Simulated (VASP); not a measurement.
# SiC: single point with LDA

The system is SiC.

```
Si C
1.0
     3.07600    0.00000    0.00000
    -1.53800    2.66389    0.00000
     0.00000    0.00000    5.04800
Si C
2 2
Cartesian
  0.0000 1.8509 0.0000
  1.5380 0.8130 2.5240
  0.0000 1.7079 1.9435
  1.5380 0.9560 4.4675
```

This cell differs from its parent crystal: atoms displaced along a vibrational mode.

```json
{
 "Program": "VASP 6.6.1",
 "Task": "single point",
 "Functional": "LDA",
 "Potentials or basis": "VASP PAW LDA potentials, release 64 (Si, C)",
 "Cutoff": "520 eV",
 "k mesh": "12 × 12 × 6",
 "Occupations": "gaussian, width 0.05 eV",
 "Spin": "no spin polarisation"
}
```

- Pressure: -3.7 GPa
- Largest force: 0.921 eV/Å
- Band gap on the k mesh: 2.13 eV (least direct gap 4.02 eV)

Forces on the atoms (eV/Å):
```
Si   0.000 -0.547  0.741
Si   0.000  0.547  0.741
C    0.000  0.204 -0.741
C    0.000 -0.204 -0.741
```

Stress tensor (GPa, compression positive):
```
-1.61  0.00  0.00
 0.00 -3.15  0.00
 0.00  0.00 -6.39
```

Levels at points of the mesh, in eV from the valence-band top:
```
           k point  band 6  band 7  band 8  band 9  band 10  band 11
(0.00, 0.00, 0.00)   -0.48   -0.16    0.00    4.57     5.95     6.10
(0.50, 0.00, 0.00)   -3.57   -3.35   -1.58    2.46     4.26     6.63
(0.00, 0.50, 0.00)   -3.55   -3.19   -1.48    2.54     3.67     6.51
(0.00, 0.00, 0.50)   -1.04   -0.94   -0.94    5.61     5.61     6.98
(0.50, 0.00, 0.50)   -2.79   -2.26   -2.26    3.03     3.03     4.82
(0.00, 0.50, 0.50)   -2.69   -2.41   -2.41    3.04     3.04     4.91
```

Wall time 28 s on 1 thread of Intel(R) Xeon(R) 6975P-C (Granite Rapids), with other jobs on the host, peak memory 0.2 GiB.

Caveat: the cell differs from its parent crystal (atoms displaced along a vibrational mode); the cell stands under tension. A k mesh can miss the band edges.
